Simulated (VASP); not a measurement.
# AgB2 (P6/mmm) in VASP: further runs, part 2 of 2

VASP 6.6.1. Earlier steps stand in the parts before.

## Step 3: Relaxation of cell and atoms, PBEsol, target pressure 30 GPa, at which the enthalpy is minimised

INCAR reads:

```
SYSTEM = AgB2
PREC = Accurate ; ENCUT = 600
EDIFF = 1E-7 ; ISMEAR = -1
SIGMA = 0.05 ; LREAL = .FALSE.
LASPH = .TRUE. ; NELM = 60
ALGO = Normal ; ISIF = 3
LWAVE = .FALSE. ; LCHARG = .FALSE.
GGA = PS ; IBRION = 2
NSW = 60 ; EDIFFG = -0.01
PSTRESS = 300.0
```

KPOINTS reads:

```
regular mesh
0
G
  10 10 8
  0 0 0
```

POSCAR reads:

```
AgB2
1.0
    3.0000000000      0.0000000000      0.0000000000
   -1.5000000000      2.5980762114      0.0000000000
    0.0000000000      0.0000000000      3.2400000000
Ag B
1 2
Direct
    0.0000000000      0.0000000000      0.0000000000
    0.6666666667      0.3333333333      0.5000000000
    0.3333333333      0.6666666667      0.5000000000
```

Potentials or basis: VASP PAW PBE potentials, release 64 (Ag, B).

Started as:

```bash
cat potpaw_PBE.64/Ag/POTCAR potpaw_PBE.64/B/POTCAR > POTCAR
mpirun -np 1 vasp_std > vasp.out
```

OUTCAR:

```text
SYSTEM = AgB2
   PREC = Accurate
   ENCUT = 600
   EDIFF = 1E-7
   ISMEAR = -1
   LREAL = .FALSE.
   LASPH = .TRUE.
   NELM = 60
   ISIF = 3
   GGA = PS
   IBRION = 2
   NSW = 60
   EDIFFG = -0.01
   PSTRESS = 300.0

 ion  position               nearest neighbor table
   1  0.000  0.000  0.000-   2 2.37   3 2.37   2 2.37   3 2.37   2 2.37   2 2.37   3 2.37   3 2.37
                             2 2.37   2 2.37   3 2.37   3 2.37
   2  0.667  0.333  0.500-   3 1.73   3 1.73   3 1.73   1 2.37   1 2.37   1 2.37   1 2.37   1 2.37
                             1 2.37
   3  0.333  0.667  0.500-   2 1.73   2 1.73   2 1.73   1 2.37   1 2.37   1 2.37   1 2.37   1 2.37
                             1 2.37

  LATTYP: Found a hexagonal cell.
 ALAT       =     3.0000000000
 C/A-ratio  =     1.0800000000

  Lattice vectors:

 A1 = (   3.0000000000,   0.0000000000,   0.0000000000)
 A2 = (  -1.5000000000,   2.5980762114,   0.0000000000)
 A3 = (   0.0000000000,   0.0000000000,   3.2400000000)

Analysis of symmetry for initial positions (statically):
=====================================================================
 Subroutine PRICEL returns:
 Original cell was already a primitive cell.

 Routine SETGRP: Setting up the symmetry group for a
 hexagonal supercell.

 Subroutine GETGRP returns: Found 24 space group operations
 (whereof 24 operations were pure point group operations)
 out of a pool of 24 trial point group operations.

The static configuration has the point symmetry D_6h.

Analysis of symmetry for dynamics (positions and initial velocities):
[... 157 lines left out ...]
  ---------------------------------------------------
  ext. energy  EPLUGINS =         0.00000000
  ---------------------------------------------------
  free energy    TOTEN  =       -14.81831194 eV

  energy without entropy =      -14.80575131  energy(sigma->0) =      -14.81203162

 E-fermi :  10.6526     XC(G=0): -13.4255

 val. band max:       10.6387096296   @ k =   0.3000   0.1000   0.5000
 cond. band min:      10.6590401222   @ k =   0.2000  -0.0000   0.3750
 fundamental gap:      0.0203304926
 Fermi energy:        10.6526134269

 k-point     1 :       0.0000    0.0000    0.0000
  band No.  band energies     occupation
      1      -3.7788      2.00000
      2       3.4513      2.00000
      3       3.9911      2.00000
      4       3.9911      2.00000
      5       5.5595      2.00000
      6       5.5595      2.00000
      7       7.3635      2.00000
      8      11.7412      0.00000
      9      11.7412      0.00000
     10      16.2006      0.00000
     11      16.2006      0.00000
     12      16.3114      0.00000
[... 617 lines left out ...]
--------------------------------------- Ionic step        8  -------------------------------------------

 number of electron      17.0000004 magnetization

 Free energy of the ion-electron system (eV)
  ---------------------------------------------------
  ext. energy  EPLUGINS =         0.00000000
  ---------------------------------------------------
  free energy    TOTEN  =       -15.49721221 eV

  energy without entropy =      -15.48885371  energy(sigma->0) =      -15.49303296

 E-fermi :   9.3186     XC(G=0): -13.0551

 val. band max:        9.2772009483   @ k =   0.4000  -0.0000   0.5000
 cond. band min:       9.3924318921   @ k =   0.3000   0.3000   0.3750
 fundamental gap:      0.1152309438
 Fermi energy:         9.3186243498

 k-point     1 :       0.0000    0.0000    0.0000
  band No.  band energies     occupation
      1      -4.2633      2.00000
      2       2.6068      2.00000
      3       3.6493      2.00000
      4       3.6493      2.00000
      5       4.9072      2.00000
      6       4.9072      2.00000
      7       4.9568      2.00000
      8      10.6414      0.00000
      9      10.6414      0.00000
     10      12.1235      0.00000
     11      16.7092      0.00000
     12      16.7092      0.00000
[... 379 lines left out ...]
  energy  without entropy=      -15.4888537058  energy(sigma->0) =      -15.49303296

  enthalpy is  TOTEN    =       -10.4531590257 eV   P V=        5.0440531821

 reached required accuracy - stopping structural energy minimisation
```

OSZICAR:

```text
N       E                     dE             d eps       ncg     rms          rms(c)
DAV:   1     0.829171375682E+02    0.82917E+02   -0.91236E+03  1696   0.148E+03
DAV:   2    -0.166688460964E+02   -0.99586E+02   -0.93235E+02  1828   0.292E+02
DAV:   3    -0.191839387568E+02   -0.25151E+01   -0.24796E+01  2012   0.480E+01
[... 76 lines left out ...]
DAV:   3    -0.154972804259E+02    0.15491E-03   -0.21211E-04  1788   0.237E-01    0.119E-01
DAV:   4    -0.154972147146E+02    0.65711E-04   -0.16576E-04  1848   0.114E-01    0.140E-02
DAV:   5    -0.154972125557E+02    0.21589E-05   -0.53457E-06  1816   0.332E-02    0.135E-02
DAV:   6    -0.154972122494E+02    0.30631E-06   -0.39688E-06  1860   0.191E-02    0.213E-03
DAV:   7    -0.154972122078E+02    0.41593E-07   -0.22131E-07  1388   0.655E-03
   8 F= -.10453159E+02 E0= -.10448980E+02  d E =-.321072E-03
```

CONTCAR:

```text
AgB2
   1.00000000000000
     2.9035490652022022    0.0000000000000000   -0.0000000000000000
    -1.4517745326011011    2.5145472516642027   -0.0000000000000000
     0.0000000000000000   -0.0000000000000000    3.6896061906399487
  Ag              B
     1     2
Direct
     0.0000000000000000    0.0000000000000000    0.0000000000000000
     0.6666666667000030    0.3333333332999970    0.5000000000000000
     0.3333333332999970    0.6666666667000030    0.5000000000000000

  0.00000000E+00  0.00000000E+00  0.00000000E+00
  0.00000000E+00  0.00000000E+00  0.00000000E+00
  0.00000000E+00  0.00000000E+00  0.00000000E+00
```

Wall time 74 s (1 thread of Intel Xeon 8481C, shared host); peak memory 0.17 GiB.

What came out:

```
Free energy                                                : -15.4972 eV
Relaxed volume                                             : 8.98 Å³/atom
Relaxed cell                                               : a = 2.904 Å, b = 2.904 Å, c = 3.690 Å, α = 90.00°, β = 90.00°, γ = 120.00°
Space group after relaxing (to 0.1 Å)                      : P6/mmm (No. 191)
Energy change on relaxing (the run minimises the enthalpy) : -226.3 meV/atom
Ionic steps                                                : 8
Pressure after relaxing                                    : 30.1 GPa
Band gap on the k mesh                                     : zero (an odd number of electrons rules out a gap without spin polarisation)
```

Stress tensor (GPa, compression positive):
```
30.10  0.00  0.00
 0.00 30.10  0.00
 0.00  0.00 29.99
```

Step by step:
```csv
step,energy change (eV),largest force (eV/Å),pressure (GPa),volume (Å³)
1,0.0000,0.0000,46.88,25.25
2,-0.7807,0.0000,11.85,28.58
3,-0.6143,0.0000,21.01,27.49
4,-0.6788,0.0000,28.90,26.97
5,-0.6580,0.0000,31.25,26.83
6,-0.6612,0.0000,30.99,26.85
7,-0.6967,0.0000,29.09,27.04
8,-0.6789,0.0000,30.06,26.94
```

Final structure:
```
Ag B
1.0
     2.90355    0.00000    0.00000
    -1.45177    2.51455    0.00000
     0.00000    0.00000    3.68961
Ag B
1 2
Direct
  0.00000 0.00000 0.00000
  0.66667 0.33333 0.50000
  0.33333 0.66667 0.50000
```

Levels at points of the mesh, in eV from the Fermi level:
| k point | band 5 | band 6 | band 7 | band 8 | band 9 | band 10 | band 11 | band 12 |
| --- | --- | --- | --- | --- | --- | --- | --- | --- |
| (0.00, 0.00, 0.00) | -4.41 | -4.41 | -4.36 | 1.32 | 1.32 | 2.80 | 7.39 | 7.39 |
| (0.50, 0.00, 0.00) | -4.77 | -3.70 | -2.70 | -2.33 | 2.40 | 3.66 | 4.50 | 7.03 |
| (0.00, 0.00, 0.50) | -5.34 | -4.69 | -4.69 | 0.72 | 0.72 | 8.85 | 9.33 | 9.33 |
| (0.50, 0.00, 0.50) | -4.46 | -3.69 | -3.65 | -2.13 | -0.10 | 1.40 | 6.59 | 10.63 |

Caveat: the cell is relaxed towards a set pressure, so the run minimises the enthalpy, not the energy; the PAW data sets were made with another functional, which shifts forces and pressure a little; an odd number of electrons without spin polarisation forces a metal; a magnetic or distorted state may lie lower.

The gap in the log of VASP goes by the Fermi energy; the results here count the filled bands.